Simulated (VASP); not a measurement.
A run of VASP 6.6.1:

Contents of INCAR:

```
SYSTEM = SiO2
  ALGO = Normal
  EDIFF = 1E-6
  ENCUT = 520
  GGA = PE
  ISIF = 2
  ISMEAR = -1
  LASPH = .TRUE.
  LCHARG = .FALSE.
  LREAL = Auto
  LWAVE = .FALSE.
  NBANDS = 82
  NELM = 100
  PREC = Accurate
  SIGMA = 0.05
```

Contents of KPOINTS:

```
k-points
0
G
  2 2 1
  0 0 0
```

POSCAR

```
SiO2
1.0
    5.9206050000      0.0000000000      0.0000000000
    0.0000000000      5.3368000000      0.0000000000
    0.0000000000      0.0000000000     17.7714160000
Si O
8 16
Direct
    0.0000000000      0.0000000000      0.0562701363
    0.4999995777      0.2500000000      0.0562701363
    0.5719516840     -0.0052278519      0.2438410085
    0.0725770424      0.2205441463      0.2398233208
    0.0000000000      0.5000000000      0.0562701363
    0.4999995777      0.7500000000      0.0562701363
    0.5354013652      0.5129665717      0.2332003257
    0.0769178150      0.7534102833      0.2370604571
    1.0117716010     -0.0236658672      0.1636110482
    0.1941017852      0.2500000000      0.0562701363
    0.5100323362     -0.0079073602      0.1131986331
    0.8058973703      0.2500000000      0.0562701363
    0.5432384022     -0.1357742467      0.3396240345
    0.7365125692      0.2396379853      0.2323225116
    0.0918993920     -0.0062396942      0.2954463505
    0.3678678108      0.2359841103      0.2211697706
    1.0275470159      0.4991380603      0.1491721312
    0.1941017852      0.7500000000      0.0562701363
    0.5199806439      0.4897129366      0.1168843271
    0.8058973703      0.7500000000      0.0562701363
    0.5931657322      0.5786801079      0.3349817482
    0.7324927098      0.7468895218      0.2220588388
    0.0965779680      0.5091253185      0.2924190171
    0.3618549118      0.7691313146      0.2313996814
```

Potentials or basis: VASP PAW PBE potentials, release 64 (Si, O).

Run with:

```sh
$ cat potpaw_PBE.64/Si/POTCAR potpaw_PBE.64/O/POTCAR > POTCAR
$ mpirun -np 1 vasp_std > vasp.out
```

Hardware: 1 thread of Intel(R) Xeon(R) Platinum 8259CL CPU @ 2.50GHz (Skylake/Cascade Lake), on a shared host.

Estimate the wall time of this run.

Wall time 9.8 min on 1 thread of Intel(R) Xeon(R) Platinum 8259CL CPU @ 2.50GHz (Skylake/Cascade Lake), with other jobs on the host, peak memory 0.58 GiB. Counts: scf iterations 30, k points 4.
